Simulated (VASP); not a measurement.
# PbSe (Fm-3m) in VASP: elastic constants with PBEsol

Aim: the elastic constants of PbSe with PBEsol.

Everything below comes from runs of VASP 6.6.1. Logs are shortened: lines on timing, memory, paths and dates and some standing lists are left out, and cuts for length are marked.

## (1) The cell of the first run

Symmetry: Fm-3m, No. 225, cubic system. Conventional cell: a = 5.736 Å, b = 5.736 Å, c = 5.736 Å, α = 90.00°, β = 90.00°, γ = 90.00°. Within 3.8 Å of Pb (site symmetry m-3m) lie 6 Se at 2.87 Å. Se (site symmetry m-3m) has 6 Pb at 2.87 Å within 3.8 Å.

## (2) Elastic constants, PBEsol

Contents of INCAR:

```
PREC = Accurate ; ENCUT = 600
EDIFF = 1E-8 ; ISMEAR = 0
SIGMA = 0.01 ; LREAL = F
LASPH = T ; NELM = 80
ALGO = Normal ; ISIF = 3
LWAVE = F ; LCHARG = T
GGA = PS ; IBRION = 6
NFREE = 2 ; POTIM = 0.015
NSW = 1
```

Contents of KPOINTS:

```
regular mesh
0
Gamma
  14 14 14
```

Contents of POSCAR:

```
PbSe
1.0
    0.0000000000      2.8681189491      2.8681189491
    2.8681189491      0.0000000000      2.8681189491
    2.8681189491      2.8681189491      0.0000000000
Pb Se
1 1
Direct
    0.0000000000      0.0000000000      0.0000000000
    0.5000000000      0.5000000000      0.5000000000
```

Potentials or basis: VASP PAW PBE potentials, release 64 (Pb_d, Se).

The run is started by

```
$ cat potpaw_PBE.64/Pb_d/POTCAR potpaw_PBE.64/Se/POTCAR > POTCAR
$ mpirun -np 1 vasp_std > vasp.out
```

OUTCAR:

```text
PREC = Accurate
   ENCUT = 600
   EDIFF = 1E-8
   ISMEAR = 0
   LREAL = F
   LASPH = T
   NELM = 80
   ISIF = 3
   GGA = PS
   IBRION = 6
   NFREE = 2
   POTIM = 0.015
   NSW = 1

 ion  position               nearest neighbor table
   1  0.000  0.000  0.000-   2 2.87   2 2.87   2 2.87   2 2.87   2 2.87   2 2.87
   2  0.500  0.500  0.500-   1 2.87   1 2.87   1 2.87   1 2.87   1 2.87   1 2.87

  LATTYP: Found a face centered cubic cell.
 ALAT       =     5.7362378982

  Lattice vectors:

 A1 = (   0.0000000000,   2.8681189491,   2.8681189491)
 A2 = (   2.8681189491,   0.0000000000,   2.8681189491)
 A3 = (   2.8681189491,   2.8681189491,   0.0000000000)

Analysis of symmetry for initial positions (statically):
=====================================================================
 Subroutine PRICEL returns:
 Original cell was already a primitive cell.

 Routine SETGRP: Setting up the symmetry group for a
 face centered cubic supercell.

 Subroutine GETGRP returns: Found 48 space group operations
 (whereof 48 operations were pure point group operations)
 out of a pool of 48 trial point group operations.

The static configuration has the point symmetry O_h .

Analysis of symmetry for dynamics (positions and initial velocities):
=====================================================================
 Subroutine PRICEL returns:
 Original cell was already a primitive cell.

 Routine SETGRP: Setting up the symmetry group for a
 face centered cubic supercell.

 Subroutine GETGRP returns: Found 48 space group operations
 (whereof 48 operations were pure point group operations)
 out of a pool of 48 trial point group operations.

The dynamic configuration has the point symmetry O_h .

 Subroutine INISYM returns: Found 48 space group operations
 (whereof 48 operations are pure point group operations),
 and found     1 'primitive' translations

----------------------------------------------------------------------------------------

                                     Primitive cell

  volume of cell :      47.1869

  direct lattice vectors                    reciprocal lattice vectors
     0.000000000  2.868118949  2.868118949    -0.174330287  0.174330287  0.174330287
     2.868118949  0.000000000  2.868118949     0.174330287 -0.174330287  0.174330287
     2.868118949  2.868118949  0.000000000     0.174330287  0.174330287 -0.174330287

  length of vectors
     4.056132716  4.056132716  4.056132716     0.301948915  0.301948915  0.301948915

  position of ions in fractional coordinates (direct lattice)
     0.000000000  0.000000000  0.000000000
     0.500000000  0.500000000  0.500000000

  ion indices of the primitive-cell ions
   primitive index   ion index
                 1           1
                 2           2

----------------------------------------------------------------------------------------

 KPOINTS: regular mesh

Automatic generation of k-mesh.
 Grid dimensions read from file:
 generate k-points for:   14   14   14

 Generating k-lattice:

  Cartesian coordinates                     Fractional coordinates (reciprocal lattice)
    -0.012452163  0.012452163  0.012452163     0.071428571  0.000000000  0.000000000
     0.012452163 -0.012452163  0.012452163     0.000000000  0.071428571  0.000000000
     0.012452163  0.012452163 -0.012452163     0.000000000  0.000000000  0.071428571

[... 112 lines left out ...]
  -------------------------------------------------------------------------------------
  Total        4.4423713      4.4423713      4.4423713     -0.0000000      0.0000000      0.0000000
  in kB      150.8356388    150.8356388    150.8356388     -0.0000000      0.0000000      0.0000000
  external PRESSURE =     150.8356388 kB  Pullay stress =       0.0000000 kB
[... 89 lines left out ...]
  FREE ENERGIE OF THE ION-ELECTRON SYSTEM (eV)
  ---------------------------------------------------
  free  energy   TOTEN  =        -8.4536907960 eV

  energy  without entropy=       -8.4536907960  energy(sigma->0) =       -8.45369080

[... ionic steps 4 to 14 ...]

--------------------------------------- Ionic step       15  -------------------------------------------

 number of electron      20.0000001 magnetization

------------------------ aborting loop because EDIFF is reached ----------------------------------------
[... 67 lines left out ...]
--------------------------------------- Ionic step       17  -------------------------------------------

 number of electron      20.0000002 magnetization

 Free energy of the ion-electron system (eV)
  ---------------------------------------------------
  ext. energy  EPLUGINS =         0.00000000
  ---------------------------------------------------
  free energy    TOTEN  =        -8.53033652 eV

  energy without entropy =       -8.53033652  energy(sigma->0) =       -8.53033652

 E-fermi :   7.3497     XC(G=0): -10.6430

 val. band max:        7.2283477283   @ k =   0.0000  -0.4286   0.0714
 cond. band min:       7.6303521153   @ k =   0.0000  -0.4286   0.0714
 fundamental gap:      0.4020043870
 Fermi energy:         7.3496741297

 k-point     1 :       0.0000    0.0000    0.0000
  band No.  band energies     occupation
      1      -9.6523      2.00000
      2      -9.6521      2.00000
      3      -9.6408      2.00000
      4      -9.6408      2.00000
      5      -9.6408      2.00000
      6      -7.9206      2.00000
      7       1.6234      2.00000
      8       4.7343      2.00000
      9       4.7348      2.00000
     10       4.7348      2.00000
     11      12.6637      0.00000
     12      12.6637      0.00000
     13      12.6682      0.00000
     14      13.5587      0.00000
[... 377 lines left out ...]
      1      -9.7395      2.00000
      2      -9.6558      2.00000
      3      -9.6499      2.00000
      4      -9.6071      2.00000
      5      -9.5949      2.00000
      6      -7.1275      2.00000
      7      -0.5298      2.00000
      8       4.1957      2.00000
      9       4.3419      2.00000
     10       6.2615      2.00000
     11       9.0676      0.00000
     12      11.1234      0.00000
     13      11.5568      0.00000
     14      12.6926      0.00000

 [... further k-points ...]

------------------------ aborting loop because EDIFF is reached ----------------------------------------

  FORCE on cell =-STRESS in cart. coord.  units (eV):
  Direction    XX          YY          ZZ          XY          YZ          ZX
  --------------------------------------------------------------------------------------
  -------------------------------------------------------------------------------------
  Total        4.4479713      4.4418690      4.4418690     -0.0000000      0.0000000      0.0000000
  in kB      151.0257807    150.8185817    150.8185817     -0.0000000      0.0000000      0.0000000
  external PRESSURE =     150.8876480 kB  Pullay stress =       0.0000000 kB
[... 17 lines left out ...]
  FREE ENERGIE OF THE ION-ELECTRON SYSTEM (eV)
  ---------------------------------------------------
  free  energy   TOTEN  =        -8.5303365189 eV

  energy  without entropy=       -8.5303365189  energy(sigma->0) =       -8.53033652

 INTERNAL STRAIN TENSORS FROM STRAINED CELLS
 ============================================

 INTERNAL STRAIN TENSOR FOR ION    1 for displacements in x,y,z  (eV/Angst):
          X           Y           Z          XY          YZ          ZX
  --------------------------------------------------------------------------------
  x     0.00000    -0.00000     0.00000    -0.00000     0.00000    -0.00000
  y     0.00000     0.00000     0.00000     0.00000    -0.00000     0.00000
  z    -0.00000    -0.00000    -0.00000     0.00000     0.00000    -0.00000

 INTERNAL STRAIN TENSORS FROM DISPLACED ATOMS
 ============================================

 INTERNAL STRAIN TENSOR FOR ION    1 for displacements in x,y,z  (eV/Angst):
          X           Y           Z          XY          YZ          ZX
  --------------------------------------------------------------------------------
  x     0.00000     0.00000     0.00000     0.00000     0.00000     0.00000
  y     0.00000     0.00000     0.00000     0.00000     0.00000     0.00000
  z     0.00000     0.00000     0.00000     0.00000     0.00000     0.00000

 INTERNAL STRAIN TENSOR FOR ION    2 for displacements in x,y,z  (eV/Angst):
          X           Y           Z          XY          YZ          ZX
  --------------------------------------------------------------------------------
  x     0.00000     0.00000     0.00000     0.00000     0.00000     0.00000
  y     0.00000     0.00000     0.00000     0.00000     0.00000     0.00000
  z     0.00000     0.00000     0.00000     0.00000     0.00000     0.00000

 Eigenvectors and eigenvalues of the dynamical matrix
 ----------------------------------------------------

   1 f  =    3.657831 THz    22.982829 2PiTHz  122.012105 cm-1    15.127566 meV
             X         Y         Z           dx          dy          dz
      0.000000  0.000000  0.000000    -0.525790    0.000000    0.000000
      2.868119  2.868119  2.868119     0.850614    0.000000    0.000000
[... 21 lines left out ...]
   6 f/i=    0.002152 THz     0.013519 2PiTHz    0.071769 cm-1     0.008898 meV
             X         Y         Z           dx          dy          dz
      0.000000  0.000000  0.000000     0.000000    0.000000    0.850614
      2.868119  2.868119  2.868119     0.000000    0.000000    0.525790

--------------------------------------------------------------------------------------------------------

 ELASTIC MODULI CONTR FROM IONIC RELAXATION (kBar)
 Direction    XX          YY          ZZ          XY          YZ          ZX
 --------------------------------------------------------------------------------
 XX           0.0000      0.0000      0.0000      0.0000      0.0000      0.0000
 YY           0.0000      0.0000      0.0000      0.0000      0.0000      0.0000
 ZZ           0.0000      0.0000      0.0000      0.0000      0.0000      0.0000
 XY           0.0000      0.0000      0.0000      0.0000      0.0000      0.0000
 YZ           0.0000      0.0000      0.0000      0.0000      0.0000      0.0000
 ZX           0.0000      0.0000      0.0000      0.0000      0.0000      0.0000
 --------------------------------------------------------------------------------

 TOTAL ELASTIC MODULI (kBar)
 Direction    XX          YY          ZZ          XY          YZ          ZX
 --------------------------------------------------------------------------------
 XX        2825.7520     75.7449     75.7449     -0.0000      0.0000      0.0000
 YY          75.7449   2825.7520     75.7449     -0.0000      0.0000     -0.0000
 ZZ          75.7449     75.7449   2825.7520      0.0000     -0.0000      0.0000
 XY          -0.0000     -0.0000      0.0000    128.9477     -0.0000      0.0000
 YZ           0.0000      0.0000     -0.0000     -0.0000    128.9477      0.0000
 ZX           0.0000     -0.0000      0.0000      0.0000      0.0000    128.9477
 --------------------------------------------------------------------------------
```

Run time: 49 min. Hardware: 1 thread of Oxide Virtual Turin-like, shared host; peak memory 1 GiB.

What came out:

```
Elastic constants C11, C12, C44                         : 298, 23, 13 GPa
Voigt bulk modulus                                      : 114 GPa
Highest phonon frequency at Γ, LO-TO splitting left out : 122 cm⁻¹
```

Phonon frequencies in cm⁻¹ (negative: imaginary):
```tsv
q point	frequencies
(0.000, 0.000, 0.000)	0 0 0 122 122 122
```

Elastic tensor in Voigt notation (GPa, in the Cartesian axes of the cell as first typed):
```
298  23  23   0   0   0
 23 298  23   0   0   0
 23  23 298   0   0   0
  0   0   0  13   0   0
  0   0   0   0  13   0
  0   0   0   0   0  13
```

Clamped-ion elastic tensor (GPa):
```
298  23  23   0   0   0
 23 298  23   0   0   0
 23  23 298   0   0   0
  0   0   0  13   0   0
  0   0   0   0  13   0
  0   0   0   0   0  13
```

Pressure term: the cell is under a pressure of 15.1 GPa, the mean of the first three numbers on OUTCAR's first "in kB" line. By the convention of its IBRION = 6 tables, VASP leaves the pressure out of the nine constants of the upper-left block (C11, C12, …, C33). The slopes of stress against strain, which give the moduli and decide stability, include it. So 15.1 GPa was added to those nine, and the others, such as C44, are unchanged. That makes C11 298 GPa in place of 283, and the Voigt bulk modulus 114 GPa in place of 99. The table in the OUTCAR excerpt is as VASP printed it.

Caveat: the cell is under stress, which shifts elastic constants; the PAW data sets were made with another functional, which shifts forces and pressure a little; spin-orbit coupling is left out, which moves the levels of the heavy elements.
